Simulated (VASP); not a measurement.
The system is MoN2.

```
Mo N
1.0
     1.42700    0.82388    5.31267
    -1.42700    0.82388    5.31267
     0.00000   -1.64776    5.31267
Mo N
1 2
Direct
  0.00000 0.00000 0.00000
  0.25800 0.25800 0.25800
  0.40200 0.40200 0.40200
```

* Program: VASP 6.6.1
* Task: relaxation of cell and atoms
* Functional: LDA
* Potentials or basis: VASP PAW LDA potentials, release 64 (Mo_sv, N)
* Cutoff: 520 eV
* k mesh: 12 × 12 × 12
* Occupations: gaussian, width 0.02 eV
* Spin: no spin polarisation

At the start: pressure 6.8 GPa; volume 12.49 Å³/atom.

Problem. How do energy, volume and symmetry change on relaxing?

Solution. Over 53 steps the energy falls by 159.4 meV/atom and the volume is 10.15 Å³/atom (-18.8 %); space group R3m (No. 160, to 0.1 Å) before and after.

Step by step:
```
step  energy change (eV)  largest force (eV/Å)  pressure (GPa)  volume (Å³)
   1              0.0000                0.8372            6.81        37.48
   3             -0.1266                0.6896           -6.03        39.26
   5             -0.1738                0.4058            0.35        38.36
   7             -0.1981                0.2827           -4.89        37.90
   9             -0.2170                0.4529           -4.07        37.17
  11             -0.2315                1.3560            2.37        33.90
  13             -0.2667                0.9890           -0.50        34.44
  15             -0.3171                0.6063           -0.71        32.71
  17             -0.3181                0.7316           -0.89        32.36
  19             -0.3527                0.1865            1.73        32.29
  21             -0.3591                0.1703            2.05        32.30
  23             -0.3821                0.4265           -2.90        33.07
  25             -0.3867                0.2825           -2.33        32.97
  27             -0.3961                0.4124           -1.13        32.68
  29             -0.4122                0.5666           -0.92        32.32
  31             -0.4382                0.3034           -3.38        30.95
  33             -0.4638                0.4145           -0.24        30.95
  35             -0.4755                0.1403            0.64        30.32
  37             -0.4770                0.0100            0.17        30.32
  39             -0.4778                0.0486           -0.05        30.38
  41             -0.4780                0.0169            0.50        30.38
  43             -0.4781                0.0084            0.10        30.42
  45             -0.4781                0.0190           -0.03        30.46
  47             -0.4781                0.0045           -0.05        30.45
  49             -0.4781                0.0035           -0.04        30.45
  51             -0.4781                0.0038           -0.02        30.45
  53             -0.4781                0.0008            0.02        30.45
```

Final structure:
```
Mo N
1.0
     1.52782    0.88209    3.76520
    -1.52782    0.88209    3.76520
     0.00000   -1.76417    3.76520
Mo N
1 2
Direct
  0.00792 0.00792 0.00792
  0.23625 0.23625 0.23625
  0.41582 0.41582 0.41582
```

Caveat: the volume moved by over 15 % at a fixed basis, so the end points are rough.

Timing: the LDA cell relaxation behind this (3 atoms in its input) took 46 min (wall time) on 4 MPI ranks of Intel Xeon Platinum 8488C (Sapphire Rapids). Launch command: `mpirun -np 4 vasp_std > vasp.out`. The host was shared with other jobs.
